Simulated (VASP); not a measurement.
# In2GeS2: single point with PBE

Crystal: In2GeS2.

```
CELL_PARAMETERS angstrom
-2.73002 2.73002 4.81727
2.73002 -2.73002 4.81727
2.73002 2.73002 -4.81727
ATOMIC_POSITIONS crystal
In 0.79976 0.79976 0.00000
In 0.20024 0.20024 0.00000
Ge 0.50000 0.50000 0.00000
S 0.75000 0.25000 0.50000
S 0.25000 0.75000 0.50000
```

The cell was generated, and may not be a known phase.

```json
{"Program": "VASP 6.6.1", "Task": "single point", "Functional": "PBE", "Potentials or basis": "VASP PAW PBE potentials, release 64 (In_d, Ge_d, S)", "Cutoff": "520 eV", "k mesh": "4 × 4 × 4", "Occupations": "gaussian, width 0.1 eV", "Spin": "no spin polarisation"}
```

```json
{
  "Pressure": "-2.6 GPa",
  "Largest force": "0.307 eV/Å",
  "Band gap on the k mesh": "zero (bands 26 and 27 overlap by 0.54 eV)"
}
```

Forces on the atoms (eV/Å):
```
In   0.000  0.000  0.307
In   0.000  0.000 -0.307
Ge   0.000  0.000  0.000
S    0.000  0.000  0.000
S    0.000  0.000  0.000
```

Stress tensor (GPa, compression positive):
```
-1.70  0.00  0.00
 0.00 -1.70  0.00
 0.00  0.00 -4.29
```

Levels at points of the mesh, in eV from the Fermi level:
| k point | band 24 | band 25 | band 26 | band 27 | band 28 | band 29 |
| --- | --- | --- | --- | --- | --- | --- |
| (0.00, 0.00, 0.00) | -2.59 | -2.52 | -2.03 | 0.03 | 0.03 | 1.29 |
| (0.50, 0.00, 0.00) | -2.10 | -0.16 | 0.01 | 0.54 | 0.61 | 0.84 |
| (0.50, 0.50, 0.00) | -1.45 | -0.43 | -0.23 | -0.09 | 1.19 | 1.94 |
| (0.50, 0.50, 0.50) | -2.47 | -1.57 | -1.10 | 0.85 | 0.85 | 1.17 |

It took 97 s on 1 thread of Intel(R) Xeon(R) Platinum 8259CL CPU @ 2.50GHz (Skylake/Cascade Lake) (shared host), peak memory 0.35 GiB.

Caveat: spin-orbit coupling is left out, which moves the levels of the heavy elements.
